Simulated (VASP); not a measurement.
Wanted: the native input for a VASP 6.6.1 run.

| Property | Result |
| --- | --- |
| Task | single point |
| Functional | PBE |
| Dispersion | D3(BJ) |
| Potentials or basis | VASP PAW PBE potentials, release 64 (C, F, H) |
| Cutoff | 520 eV |
| k mesh | 4 × 4 × 1 |
| Occupations | gaussian, width 0.1 eV |
| Spin | no spin polarisation |
| Dipole correction | yes |
| Further INCAR settings | ALGO = Normal; EDIFF = 1e-06; NBANDS = 15 |

The structure of CFH3 lies in POSCAR:

```
H3CF
1.0
    5.0393684365      0.0000000000      0.0000000000
    0.0000000000      5.0393684365      0.0000000000
    0.0000000000      0.0000000000     25.0575573915
C F H
1 1 3
Direct
   -0.1711446473     -0.0479129324      0.6592009658
   -0.4414230162      0.0010099162      0.6497016132
   -0.1320151626     -0.0202047509      0.7019542806
   -0.1255754820     -0.2519554607      0.6467947348
   -0.0530855953      0.0930314505      0.6353821673
```

The input as run:

INCAR

```
SYSTEM = H3CF
PREC = Accurate
ENCUT = 520
EDIFF = 1E-6
ISMEAR = 0
SIGMA = 0.1
LREAL = .FALSE.
LASPH = .TRUE.
NELM = 60
ALGO = Normal
ISIF = 2
LWAVE = .FALSE.
LCHARG = .TRUE.
LDIPOL = .TRUE.
IDIPOL = 3
DIPOL = 0.5 0.5 0.659
GGA = PE
IVDW = 12
LELF = .TRUE.
LVHAR = .TRUE.
LVACPOTAV = .TRUE.
NBANDS = 15
```

KPOINTS

```
Automatic mesh
0
G
  4 4 1
  0 0 0
```

Potentials or basis: VASP PAW PBE potentials, release 64 (C, F, H).

The run is started by

```console
$ cat potpaw_PBE.64/C/POTCAR potpaw_PBE.64/F/POTCAR potpaw_PBE.64/H/POTCAR > POTCAR
$ mpirun -np 1 vasp_std > vasp.out
```

It gave:

The largest force is 0.303 eV/Å. The gap between the frontier levels is 6.83 eV, direct and the dispersion energy per atom is -0.011 eV. The ionisation potential of the upper face is 7.76 eV.

It took 100 s on 1 thread of Intel(R) Xeon(R) Platinum 8559C (Emerald Rapids) (shared host), peak memory 0.66 GiB.
